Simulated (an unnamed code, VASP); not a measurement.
# One calculation of Ca2Mg3C2, two programs

```xyz
7
Lattice="6.6813 -1.7855 0.0521 6.6813 1.7855 0.0521 -0.0509 0.0000 6.3125" Properties=species:S:1:pos:R:3 pbc="T T T"
Ca    8.2987    0.0000    2.4262
Ca    5.0130    0.0000    3.9905
Mg    4.2795    0.0000    0.8967
Mg    9.0322    0.0000    5.5200
Mg    0.0000    0.0000    0.0000
C     0.1734    0.0000    3.7784
C    13.1383    0.0000    2.6384
```

Alike in both runs: functional PBE; k mesh 10 × 10 × 6; occupations gaussian, width 0.1 eV; no spin polarisation.

The unnamed code relaxed the structure, and its values are those at the end. VASP's run is a single point on that final structure, the one shown.

|  | VASP | unnamed code |
| --- | --- | --- |
| version | VASP 6.6.1 | unnamed code |
| potentials or method | VASP PAW PBE potentials, release 64 (Ca_sv, Mg, C) | scalar-relativistic, plane waves, PAW |
| plane-wave cutoff (eV) | 520 | 420 |
| valence electrons in the cell | 34 | 58 |

The unnamed code gave:

```
gap on the k mesh at the Fermi level (eV) : none
pressure (GPa)                            : 0.0
rms of the force components (eV/Å)        : 0.000
```

Q: What did VASP give for the same quantities?

A: gap on the k mesh at the Fermi level (eV): none; pressure (GPa): 0.1; rms of the force components (eV/Å): 0.034.

A gap of «none» marks a metal or a gap that the smearing closes. With one functional, cell and mesh, what is left measures potentials, basis and numerics. VASP's potentials hold 34 valence electrons a cell and the unnamed code's 58, so a difference there can come from the potentials and not from the codes.

Time and hardware:

- unnamed code: 84 s of wall time on 3 threads of an Arm Neoverse V2, started by `dft run input.yaml --threads 3 --pin off --max-ram 7680MiB --backend cpu --events-out ev --progress --plain --runs-dir out`.

Each time is that of a single run on a shared host, so it is rough. The unnamed code's time covers its whole relaxation, of 7 steps. The unnamed code was a development build. These times show the scale of the cost.
